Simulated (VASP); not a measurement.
Set up this calculation in VASP 6.6.1, as the native input.

* Task: single point
* Functional: PBE
* Potentials or basis: VASP PAW PBE potentials, release 64 (Ba_sv, F)
* Cutoff: 600 eV
* k mesh: 6 × 6 × 6
* Occupations: gaussian, width 0.02 eV
* Spin: no spin polarisation
* Dipole correction: no
* Further INCAR settings: ALGO = Normal; EDIFF = 1e-06; NBANDS = 19

The structure of BaF2 lies in POSCAR:

```
BaF2
1.0
    0.0000000000      3.0263506597      3.0263506597
    3.0263506597      0.0000000000      3.0263506597
    3.0263506597      3.0263506597      0.0000000000
Ba F
1 2
Direct
    0.0000000000      0.0000000000      0.0000000000
    0.2500000000      0.2500000000      0.2500000000
    0.7500000000      0.7500000000      0.7500000000
```

This cell differs from its parent crystal: volume scaled by 0.91.

These files were run (other wordings do the same):

INCAR

```
SYSTEM = BaF2
ALGO = Normal ; EDIFF = 1E-6
ENCUT = 600 ; GGA = PE
GGA_COMPAT = .False. ; ISIF = 2
ISMEAR = 0 ; LASPH = .True.
LCHARG = .False. ; LREAL = .False.
LWAVE = .False. ; NBANDS = 19
NELM = 120 ; PREC = Accurate
SIGMA = 0.02
```

KPOINTS

```
k-points
0
Gamma
  6 6 6
  0 0 0
```

Potentials or basis: VASP PAW PBE potentials, release 64 (Ba_sv, F).

Command:

```bash
$ cat potpaw_PBE.64/Ba_sv/POTCAR potpaw_PBE.64/F/POTCAR > POTCAR
$ mpirun -np 1 vasp_std > vasp.out
```

Results of the run:

```json
{"Pressure": "7.8 GPa", "Band gap on the k mesh": "7.10 eV, indirect (least direct gap 7.20 eV)"}
```

Caveat: spin-orbit coupling is left out, which moves the levels of the heavy elements.

Wall time 12 s on 1 thread of Intel(R) Xeon(R) 6975P-C (Granite Rapids), on a shared host, peak memory 0.2 GiB.
